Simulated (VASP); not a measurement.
The system is Cs2Ta.

```
CELL_PARAMETERS angstrom
5.46821 0.00000 0.00000
-2.73410 4.73561 0.00000
0.00000 0.00000 3.84614
ATOMIC_POSITIONS crystal
Cs 0.33333 0.66667 0.50000
Cs 0.66667 0.33333 0.50000
Ta 0.00000 0.00000 0.00000
```

* Program: VASP 6.6.1
* Task: relaxation of cell and atoms
* Functional: PBE
* Potentials or basis: VASP PAW PBE potentials, release 64 (Cs_sv, Ta_pv)
* Cutoff: 600 eV
* k mesh: 6 × 6 × 4
* Occupations: gaussian, width 0.1 eV
* Spin: no spin polarisation

At the start: pressure 7.0 GPa; volume 33.20 Å³/atom.

Task: Where does the relaxation end?

Result: Over 10 steps the energy falls by 514.6 meV/atom and the volume is 42.09 Å³/atom (+26.8 %); space group P6/mmm (No. 191, to 0.1 Å) before and after.

The path:
```tsv
step	energy change (eV)	largest force (eV/Å)	pressure (GPa)	volume (Å³)
1	0.0000	0.0000	7.04	99.60
2	-1.0814	0.0000	0.50	121.29
3	-1.2512	0.0000	-0.72	131.42
4	-1.3023	0.0000	-1.91	152.28
5	-1.3171	0.0000	-1.57	144.22
6	-1.4977	0.0000	-1.08	136.11
7	-1.5321	0.0000	-0.49	132.11
8	-1.5321	0.0000	-0.45	131.86
9	-1.5413	0.0000	-0.22	128.81
10	-1.5439	0.0000	0.00	126.28
```

Final structure:
```
CELL_PARAMETERS angstrom
6.70897 0.00000 0.00000
-3.35449 5.81014 0.00000
0.00000 0.00000 3.23954
ATOMIC_POSITIONS crystal
Cs 0.33333 0.66667 0.50000
Cs 0.66667 0.33333 0.50000
Ta 0.00000 0.00000 0.00000
```

Caveat: the k points lie up to 0.48 Å⁻¹ apart in the final cell, too coarse for converged energies and pressures of a metal; the volume moved by over 15 % at a fixed basis, so the end points are rough.

The PBE cell relaxation behind this (3 atoms in its input) took 24 min on one MPI rank of Intel Xeon 8259CL. The command was `mpirun -np 1 vasp_std > vasp.out`. The host was shared, so the time is rough.
